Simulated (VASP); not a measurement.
# Si2Mo (d.pa) in VASP: single point with PBE+D3(BJ)

Aim: the single point of Si2Mo (d.pa) with PBE+D3(BJ).

All numbers are computed with VASP 6.6.1; they aren't measurements. Logs are shortened: lines on timing, memory, paths and dates and some standing lists are left out, and cuts for length are marked.

## Step 1: The cell of the first run

The cell holds a slab with vacuum, 6 atoms: a = 3.181 Å, b = 3.181 Å, c = 24.753 Å, α = 90.00°, β = 90.00°, γ = 90.00°.

## Step 2: Single point, PBE+D3(BJ)

Contents of INCAR:

```
SYSTEM = Si2Mo
  PREC = Accurate
  ENCUT = 400
  EDIFF = 1E-6
  ISMEAR = 1
  SIGMA = 0.1
  LREAL = .FALSE.
  LASPH = .TRUE.
  NELM = 120
  ALGO = Normal
  ISIF = 2
  LWAVE = .FALSE.
  LCHARG = .TRUE.
  LDIPOL = .TRUE.
  IDIPOL = 3
  DIPOL = 0.5 0.5 0.371
  GGA = PE
  IVDW = 12
  LELF = .TRUE.
  LVHAR = .TRUE.
  LVACPOTAV = .TRUE.
  NBANDS = 31
  GGA_COMPAT = .FALSE.
  NELMDL = -8
```

Contents of KPOINTS:

```
regular mesh
0
G
  10 10 1
  0 0 0
```

Contents of POSCAR:

```
Si2Mo
1.0
    3.1805471853      0.0000000000      0.0000000000
    0.0000000000      3.1805471853      0.0000000000
    0.0000000000      0.0000000000     24.7526770487
Si Mo
4 2
Direct
    0.0000000000      0.0000000000      0.2423980238
    0.0000000000      1.0000000000      0.3442224413
    0.5000000000      0.5000000000      0.3964937622
    0.5000000000      0.5000000000      0.5052607665
    0.5000000000      0.5000000000      0.2909868215
    0.0000000000      0.0000000000      0.4480016280
```

Potentials or basis: VASP PAW PBE potentials, release 64 (Si, Mo_sv).

Started as:

```sh
$ cat potpaw_PBE.64/Si/POTCAR potpaw_PBE.64/Mo_sv/POTCAR > POTCAR
$ mpirun -np 1 vasp_std > vasp.out
```

OUTCAR:

```text
SYSTEM = Si2Mo
   PREC = Accurate
   ENCUT = 400
   EDIFF = 1E-6
   ISMEAR = 1
   LREAL = .FALSE.
   LASPH = .TRUE.
   NELM = 120
   ISIF = 2
   GGA = PE
   IVDW = 12
   NELMDL = -8
 IVDW          = 12

 ion  position               nearest neighbor table
   1  0.000  0.000  0.242-   2 2.52   5 2.55   5 2.55   5 2.55   5 2.55
   2  0.000  0.000  0.344-   1 2.52   6 2.57   3 2.59   3 2.59   3 2.59   3 2.59   5 2.61   5 2.61
                             5 2.61   5 2.61
   3  0.500  0.500  0.396-   6 2.59   6 2.59   6 2.59   6 2.59   2 2.59   2 2.59   2 2.59   2 2.59
                             5 2.61   4 2.69
   4  0.500  0.500  0.505-   6 2.66   6 2.66   6 2.66   6 2.66   3 2.69
   5  0.500  0.500  0.291-   1 2.55   1 2.55   1 2.55   1 2.55   2 2.61   2 2.61   2 2.61   2 2.61
                             3 2.61
   6  0.000  0.000  0.448-   2 2.57   3 2.59   3 2.59   3 2.59   3 2.59   4 2.66   4 2.66   4 2.66
                             4 2.66

  LATTYP: Found a simple tetragonal cell.
 ALAT       =     3.1805471853
 C/A-ratio  =     7.7825215620

  Lattice vectors:

 A1 = (   3.1805471853,   0.0000000000,   0.0000000000)
 A2 = (   0.0000000000,   3.1805471853,   0.0000000000)
 A3 = (   0.0000000000,   0.0000000000,  24.7526770487)

Analysis of symmetry for initial positions (statically):
=====================================================================
 Subroutine PRICEL returns:
 Original cell was already a primitive cell.

 Routine SETGRP: Setting up the symmetry group for a
 simple tetragonal supercell.

 Subroutine GETGRP returns: Found  8 space group operations
 (whereof  8 operations were pure point group operations)
 out of a pool of 16 trial point group operations.

The static configuration has the point symmetry C_4v.

Analysis of symmetry for dynamics (positions and initial velocities):
=====================================================================
 Subroutine PRICEL returns:
 Original cell was already a primitive cell.

 Routine SETGRP: Setting up the symmetry group for a
 simple tetragonal supercell.

 Subroutine GETGRP returns: Found  8 space group operations
 (whereof  8 operations were pure point group operations)
 out of a pool of 16 trial point group operations.

The dynamic configuration has the point symmetry C_4v.

 Subroutine INISYM returns: Found  8 space group operations
 (whereof  8 operations are pure point group operations),
 and found     1 'primitive' translations

----------------------------------------------------------------------------------------

                                     Primitive cell

  volume of cell :     250.3951

  direct lattice vectors                    reciprocal lattice vectors
     3.180547185  0.000000000  0.000000000     0.314411308  0.000000000  0.000000000
     0.000000000  3.180547185  0.000000000     0.000000000  0.314411308  0.000000000
     0.000000000  0.000000000 24.752677049     0.000000000  0.000000000  0.040399671

  length of vectors
     3.180547185  3.180547185 24.752677049     0.314411308  0.314411308  0.040399671

  position of ions in fractional coordinates (direct lattice)
     0.000000000  0.000000000  0.242398024
     0.000000000  0.000000000  0.344222441
     0.500000000  0.500000000  0.396493762
     0.500000000  0.500000000  0.505260767
     0.500000000  0.500000000  0.290986821
     0.000000000  0.000000000  0.448001628

  ion indices of the primitive-cell ions
   primitive index   ion index
                 1           1
                 2           2
                 3           3
                 4           4
                 5           5
                 6           6

----------------------------------------------------------------------------------------

 KPOINTS: regular mesh

Automatic generation of k-mesh.
 Grid dimensions read from file:
 generate k-points for:   10   10    1

 Generating k-lattice:

  Cartesian coordinates                     Fractional coordinates (reciprocal lattice)
     0.031441131  0.000000000  0.000000000     0.100000000  0.000000000  0.000000000
     0.000000000  0.031441131  0.000000000     0.000000000  0.100000000  0.000000000
     0.000000000  0.000000000  0.040399671     0.000000000  0.000000000  1.000000000

  Length of vectors
     0.031441131  0.031441131  0.040399671

  Shift w.r.t. Gamma in fractional coordinates (k-lattice)
     0.000000000  0.000000000  0.000000000

 Subroutine IBZKPT returns following result:
 ===========================================

 Found     21 irreducible k-points:

 Following reciprocal coordinates:
            Coordinates               Weight
  0.000000  0.000000  0.000000      1.000000
  0.100000  0.000000  0.000000      4.000000
  0.200000  0.000000  0.000000      4.000000
  0.300000  0.000000  0.000000      4.000000
  0.400000  0.000000  0.000000      4.000000
  0.500000  0.000000  0.000000      2.000000
[... 13 lines left out ...]
  0.500000  0.400000  0.000000      4.000000
  0.500000  0.500000  0.000000      1.000000
   k-points           NKPTS =     21   k-points in BZ     NKDIM =     21   number of bands    NBANDS=     31
   number of dos      NEDOS =    301   number of ions     NIONS =      6
   total plane-waves  NPLWV =  93312
   dimension x,y,z NGX =    24 NGY =   24 NGZ =  162
   dimension x,y,z NGXF=    48 NGYF=   48 NGZF=  324
   ions per type =               4   2
   NGX,Y,Z   is equivalent  to a cutoff of  12.54, 12.54, 10.88 a.u.
   NGXF,Y,Z  is equivalent  to a cutoff of  25.09, 25.09, 21.76 a.u.
 SYSTEM =  Si2Mo
   PREC   = accura    normal or accurate (medium, high low for compatibility)
   ISTART =      0    job   : 0-new  1-cont  2-samecut
   ICHARG =      2    charge: 1-file 2-atom 10-const
   ISPIN  =      1    spin polarized calculation?
   LNONCOLLINEAR =      F non collinear calculations
   LSORBIT =      F    spin-orbit coupling
   LASPH  =      T    aspherical Exc in radial PAW
   ENCUT  =  400.0 eV  29.40 Ry    5.42 a.u.   5.19  5.19 40.37*2*pi/ulx,y,z
   NELM   =    120;   NELMIN=  2; NELMDL= -8     # of ELM steps
   EDIFF  = 0.1E-05   stopping-criterion for ELM
   LREAL  =      F    real-space projection
   EDIFFG = 0.1E-04   stopping-criterion for IOM
   NSW    =      0    number of steps for IOM
   IBRION =     -1    ionic relax: 0-MD 1-quasi-New 2-CG
   NFREE  =      0    steps in history (QN), initial steepest desc. (CG)
   ISIF   =      2    stress and relaxation
   ISYM   =      2    0-nonsym 1-usesym 2-fastsym
   POTIM  = 0.5000    time-step for ionic-motion
   TEBEG  =    0.0;   TEEND  =   0.0 temperature during run
   PSTRESS=    0.0 pullay stress
   NELECT =      44.0000    total number of electrons
   NUPDOWN=      -1.0000    fix difference up-down
   EMIN   =  10.00;   EMAX   =-10.00  energy-range for DOS
   EFERMI =   0.00;   METHOD = LEGACY
   ISMEAR =     1;   SIGMA  =   0.10  broadening in eV -4-tet -1-fermi 0-gaus
   EFERMI_NEDOS =   21; number of points for ismear=-14 and -15
   IALGO  =     38    algorithm
   IMIX   =      4    mixing-type and parameters
     AMIX     =   0.40;   BMIX     =  1.00
     AMIX_MAG =   1.60;   BMIX_MAG =  1.00
  volume/ion in A,a.u.               =      41.73       281.62
  Fermi-wavevector in a.u.,A,eV,Ry     =   0.916960  1.732803 11.439994  0.840816
  Thomas-Fermi vector in A             =   2.041875
   LORBIT       =      0    0 simple, 1 ext, 2 COOP (PROOUT), +10 PAW based schemes
   GGA     = PE    functional components
   LHFCALC =     F    Hartree Fock is set to
   AEXX    =    0.0000 exact exchange contribution
   IVDW    =    12    specifies the selected vdW correction
   LEPSILON=     F    determine dielectric tensor
   LRPA    =     F    only Hartree local field effects (RPA)
 non-spin polarized calculation
 Methfessel and Paxton  Order N= 1 SIGMA  =   0.10
  energy-cutoff  :      400.00
  volume of cell :      250.40
 maximum number of plane-waves:      4584
 NGX is ok and might be reduce to    24
   NGX = 11   NGY = 11   NGZ = 81

 dipolmoment           0.000000      0.000000     -0.017221 electrons x Angstroem

 number of electron      44.0000005 magnetization

 dipolmoment           0.000000      0.000000      0.011924 electrons x Angstroem

 Free energy of the ion-electron system (eV)
  ---------------------------------------------------
  ext. energy  EPLUGINS =         0.00000000
  ---------------------------------------------------
  free energy    TOTEN  =       -43.47258588 eV

  energy without entropy =      -43.47406318  energy(sigma->0) =      -43.47307831

 E-fermi :   0.8241     XC(G=0):  -4.8377

 val. band max:        0.7991709051   @ k =   0.1000   0.0000   0.0000
 cond. band min:       0.8309458854   @ k =   0.5000   0.1000   0.0000
 fundamental gap:      0.0317749803
 Fermi energy:         0.8240905411

 k-point     1 :       0.0000    0.0000    0.0000
  band No.  band energies     occupation
      1     -59.6612      2.00000
      2     -59.6168      2.00000
      3     -33.8138      2.00000
      4     -33.7996      2.00000
      5     -33.7529      2.00000
      6     -33.7529      2.00000
[... 23 lines left out ...]
     30       5.1006      0.00000
     31       5.1381      0.00000

 k-point     2 :       0.1000    0.0000    0.0000
  band No.  band energies     occupation
      1     -59.6593      2.00000
      2     -59.6150      2.00000
      3     -33.8103      2.00000
      4     -33.7968      2.00000
      5     -33.7797      2.00000
      6     -33.7503      2.00000
[... 23 lines left out ...]
     30       5.1969      0.00000
     31       5.2608      0.00000

 k-point     3 :       0.2000    0.0000    0.0000
  band No.  band energies     occupation
      1     -59.6542      2.00000
      2     -59.6101      2.00000
      3     -33.8500      2.00000
      4     -33.8011      2.00000
      5     -33.7893      2.00000
      6     -33.7513      2.00000
[... 601 lines left out ...]
     30       5.3959      0.00000
     31       5.6445      0.00000

 k-point    21 :       0.5000    0.5000    0.0000
  band No.  band energies     occupation
      1     -59.6215      2.00000
      2     -59.5784      2.00000
      3     -33.9860      2.00000
      4     -33.9860      2.00000
      5     -33.8839      2.00000
      6     -33.8839      2.00000
[... 23 lines left out ...]
     30       5.0993      0.00000
     31       5.3972      0.00000

------------------------ aborting loop because EDIFF is reached ----------------------------------------

 Edisp (eV)   -2.49714

 E8    (eV) :    -1.1305

  FORCE on cell =-STRESS in cart. coord.  units (eV):
  Direction    XX          YY          ZZ          XY          YZ          ZX
  --------------------------------------------------------------------------------------
  -------------------------------------------------------------------------------------
  Total      -1.15556    -1.15556    -3.15611     0.00000     0.00000     0.00000
  in kB      -7.39398    -7.39398   -20.19468     0.00000     0.00000     0.00000
  external pressure =      -11.66 kB  Pullay stress =        0.00 kB

 VOLUME and BASIS-vectors are now :
 -----------------------------------------------------------------------------
  energy-cutoff  :      400.00
  volume of cell :      250.40
      direct lattice vectors                 reciprocal lattice vectors
     3.180547185  0.000000000  0.000000000     0.314411308  0.000000000  0.000000000
     0.000000000  3.180547185  0.000000000     0.000000000  0.314411308  0.000000000
     0.000000000  0.000000000 24.752677049     0.000000000  0.000000000  0.040399671

 POSITION                                       TOTAL-FORCE (eV/Angst)
 -----------------------------------------------------------------------------------
      0.00000      0.00000      6.00000        -0.000000      0.000000     -0.057343
      0.00000      0.00000      8.52043        -0.000000      0.000000      0.110777
      1.59027      1.59027      9.81428        -0.000000     -0.000000      0.322127
      1.59027      1.59027     12.50656        -0.000000     -0.000000     -1.029518
      1.59027      1.59027      7.20270         0.000000      0.000000      0.274258
      0.00000      0.00000     11.08924        -0.000000      0.000000      0.379698
 -----------------------------------------------------------------------------------
    total drift:                                0.000000     -0.000000     -0.000355

  FREE ENERGIE OF THE ION-ELECTRON SYSTEM (eV)
  ---------------------------------------------------
  free  energy   TOTEN  =       -45.9697275116 eV

  energy  without entropy=      -45.9712048075  energy(sigma->0) =      -45.97021994

 vacuum level on the upper side and lower side of the slab         5.489         5.276
```

It took 2.5 min on 1 thread of Intel Xeon Platinum 8559C (Emerald Rapids), shared host; peak memory 0.34 GiB.

Results:

```
Free energy                : -45.9697 eV
Largest force              : 1.030 eV/Å
Band gap on the k mesh     : zero (band 22 reaches 1.42 eV, above the bottom of band 23 at 0.75 eV)
Dispersion energy per atom : -0.416 eV
```

Forces in eV/Å, atoms in the order of the input:
```
Si   0.000  0.000 -0.057
Si   0.000  0.000  0.111
Si   0.000  0.000  0.322
Si   0.000  0.000 -1.030
Mo   0.000  0.000  0.274
Mo   0.000  0.000  0.380
```
